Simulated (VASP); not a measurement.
## K3Ge: relaxation of cell and atoms with PBEsol

The system is K3Ge.

```
Ge K
1.0
     0.00000    4.31101    4.31101
     4.31101    0.00000    4.31101
     4.31101    4.31101    0.00000
Ge K
1 3
Direct
  0.00000 0.00000 0.00000
  0.50000 0.50000 0.50000
  0.75000 0.75000 0.75000
  0.25000 0.25000 0.25000
```

| Property | Result |
| --- | --- |
| Program | VASP 6.6.1 |
| Task | relaxation of cell and atoms |
| Functional | PBEsol |
| Potentials or basis | VASP PAW PBE potentials, release 64 (Ge_d, K_sv) |
| Cutoff | 600 eV |
| k mesh | 6 × 6 × 6 |
| Occupations | fermi-dirac, width 0.05 eV |
| Spin | no spin polarisation |
| Dipole correction | no |
| Further INCAR settings | ALGO = Normal; EDIFF = 1e-06; IBRION = 2; EDIFFG = -0.01; NSW = 60; ISIF = 3 |

```yaml
Relaxed_volume: 37.57 Å³/atom
Relaxed_cell: a = 5.968 Å, b = 5.968 Å, c = 5.968 Å, α = 60.00°, β = 60.00°, γ = 60.00°
Space_group_after_relaxing_to_0.1_Å: Fm-3m (No. 225)
Energy_gained_by_relaxing: 4.6 meV/atom
Ionic_steps: 4
Pressure_after_relaxing: 0.0 GPa
Band_gap_on_the_k_mesh: zero (an odd number of electrons rules out a gap without spin polarisation)
```

Step by step:
| step | energy change (eV) | largest force (eV/Å) | pressure (GPa) | volume (Å³) |
| --- | --- | --- | --- | --- |
| 1 | 0.0000 | 0.0000 | -0.55 | 160.24 |
| 2 | -0.0094 | 0.0000 | -0.39 | 157.06 |
| 3 | -0.0178 | 0.0000 | -0.09 | 151.72 |
| 4 | -0.0182 | 0.0000 | -0.01 | 150.30 |

Final structure:
```
CELL_PARAMETERS angstrom
0.00000 4.21994 4.21994
4.21994 0.00000 4.21994
4.21994 4.21994 0.00000
ATOMIC_POSITIONS crystal
Ge 0.00000 0.00000 0.00000
K 0.50000 0.50000 0.50000
K 0.75000 0.75000 0.75000
K 0.25000 0.25000 0.25000
```

Levels at points of the mesh, in eV from the Fermi level:
| k point | band 19 | band 20 | band 21 | band 22 | band 23 | band 24 |
| --- | --- | --- | --- | --- | --- | --- |
| (0.00, 0.00, 0.00) | 0.08 | 0.08 | 0.08 | 0.13 | 2.44 | 2.44 |
| (0.50, 0.00, 0.00) | -1.35 | -0.04 | -0.04 | 1.93 | 3.05 | 3.05 |
| (0.50, 0.50, 0.00) | -1.14 | 0.01 | 0.01 | 1.07 | 1.68 | 3.83 |

Run time: 3.3 min on 1 thread of AMD EPYC 9R45 96-Core Processor (Zen 5) (shared host), peak memory 0.37 GiB.

Caveat: the PAW data sets were made with another functional, which shifts forces and pressure a little.
